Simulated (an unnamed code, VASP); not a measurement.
**One calculation of ZrSe2, two programs**

File POSCAR:

```
ZrSe2
1.0
    3.7881125951      0.0000000000      0.0000000000
   -1.8940562976      3.2806017397      0.0000000000
    0.0000000000      0.0000000000      6.1800473385
Zr Se
1 2
Direct
    0.0000000000      0.0000000000      0.0000000000
    0.3333333333      0.6666666667      0.2538106342
    0.6666666667      0.3333333333      0.7461893658
```

Contents of INCAR.step1:

```
SYSTEM = ZrSe2
PREC = Accurate ; ENCUT = 440
EDIFF = 1E-5 ; ISMEAR = 0
SIGMA = 0.01 ; LREAL = .FALSE.
LASPH = .TRUE. ; NELM = 120
ALGO = Normal ; ISIF = 2
LWAVE = .TRUE. ; LCHARG = .FALSE.
GGA = PE ; NBANDS = 19
GGA_COMPAT = .FALSE. ; KPAR = 4
```

The input INCAR.step2:

```
SYSTEM = ZrSe2
PREC = Accurate ; ENCUT = 440
EDIFF = 1E-6 ; ISMEAR = 0
SIGMA = 0.01 ; LREAL = .FALSE.
LASPH = .TRUE. ; NELM = 120
ALGO = Normal ; ISIF = 2
LWAVE = .FALSE. ; LCHARG = .FALSE.
METAGGA = R2SCAN ; LHFCALC = .TRUE.
AEXX = 0.25 ; LMIXTAU = .TRUE.
PRECFOCK = Normal ; ISTART = 1
NBANDS = 19 ; GGA_COMPAT = .FALSE.
KPAR = 4
```

KPOINTS

```
Automatic mesh
0
G
  6 6 4
  0 0 0
```

Input for the unnamed code:

```yaml
crystal:
  lattice:
    - [3.7881125951, 0.0, 0.0]
    - [-1.8940562976, 3.2806017397, 0.0]
    - [0.0, 0.0, 6.1800473385]
  atoms:
    - { symbol: Zr, position: [0.0, 0.0, 0.0] }
    - { symbol: Se, position: [0.3333333333, 0.6666666667, 0.2538106342] }
    - { symbol: Se, position: [0.6666666667, 0.3333333333, 0.7461893658] }
kpoints:
  mp_grid: { grid: [6, 6, 4] }
  band_path:
    path:
      - [0.0, 0.0, 0.0]
      - [0.5, 0.0, 0.0]
      - [0.3333333333, 0.3333333333, 0.0]
      - [0.0, 0.0, 0.5]
      - [0.5, 0.0, 0.5]
      - [0.3333333333, 0.3333333333, 0.5]
      - [-0.046875, 0.020833, 0.0]
      - [0.0, 0.5, 0.5]
    npoints: 1
hamiltonian:
  xc: r2scan0
scf:
  occupations: { method: fixed }
  n_extra_bands: 4
output:
  forces: true
  stress: true
  eigenvalues: true
  write_density: true
  write_potential: true
  elf: true
  volumetric_format: npy
```

Alike in both runs: task single point; functional r2SCAN0; k mesh 6 × 6 × 4; no spin polarisation.

|  | VASP | unnamed code |
| --- | --- | --- |
| version | VASP 6.6.1 | unnamed code |
| potentials or method | VASP PAW PBE potentials, release 64 (Zr_sv, Se) | plane waves, PAW |
| plane-wave cutoff (eV) | 440 | 500 |
| occupations | gaussian, width 0.01 eV | fixed |
| valence electrons in the cell | 24 | 44 |

```csv
,VASP,unnamed code,unnamed code less VASP
gap on the k mesh at the Fermi level (eV),1.86,1.83,-0.029
pressure (GPa),0.0,0.2,+0.19
"traceless stress, the component that is largest in VASP (GPa)",-0.24,-0.23,+0.008
rms of the force components (eV/Å),0.105,0.096,-0.0083
```

VASP's potentials were made for PBE, not for r2SCAN0. Atom by atom the forces differ by 0.008 eV/Å (rms over components). VASP's potentials hold 24 valence electrons a cell and the unnamed code's 44, so a difference there can come from the potentials and not from the codes. The unnamed code's warnings: stress exchange threshold loose, stress scf threshold loose.

Time and hardware:

- unnamed code: 117 s of wall time on 4 threads of an Arm Neoverse V1, started by `dft run input.yaml --threads 4 --pin off --max-ram 7372MiB --backend cpu --events-out ev --progress --plain --runs-dir out`.

Each run was timed once on a shared host, so it is rough. A run may also have computed things that aren't shown. The unnamed code was a development build.
